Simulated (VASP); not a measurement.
A run of VASP 6.6.1:

POSCAR

```
ZnNi
1.0
    2.6683317697      0.0000000000      0.0000000000
    0.0000000000      2.6683317697      0.0000000000
    0.0000000000      0.0000000000      3.1582059436
Zn Ni
1 1
Direct
    0.5000000000      0.5000000000      0.5000000000
    0.0000000000      0.0000000000      0.0000000000
```

Contents of INCAR.step1:

```
PREC = Accurate ; ENCUT = 520
ISMEAR = 0 ; SIGMA = 0.1
LREAL = False ; LASPH = True
NELM = 80 ; NBANDS = 18
GGA = PE ; ALGO = Normal
EDIFF = 1E-4 ; LWAVE = True
LCHARG = False
```

The input INCAR.step2:

```
PREC = Accurate ; ENCUT = 520
EDIFF = 1E-7 ; ISMEAR = 0
SIGMA = 0.1 ; LREAL = False
LASPH = True ; NELM = 80
ALGO = Normal ; ISIF = 2
LWAVE = False ; LCHARG = False
METAGGA = R2SCAN ; LMIXTAU = True
NBANDS = 18 ; ISTART = 1
```

Contents of KPOINTS:

```
regular mesh
0
Gamma
  16 16 14
```

Potentials or basis: VASP PAW PBE potentials, release 64 (Zn, Ni).

The run is started by

```sh
$ cat potpaw_PBE.64/Zn/POTCAR potpaw_PBE.64/Ni/POTCAR > POTCAR
$ cp INCAR.step1 INCAR
$ mpirun -np 1 vasp_std > vasp.out
$ cp INCAR.step2 INCAR
$ mpirun -np 1 vasp_std > vasp.out
```

Hardware: 1 thread of Oxide Virtual Turin-like Processor, with other jobs on the host.

Q: How long does it take, and how much memory?

A: Run time: 7.2 min on 1 thread of Oxide Virtual Turin-like Processor (shared host), peak memory 0.23 GiB. Counts: k points 360.
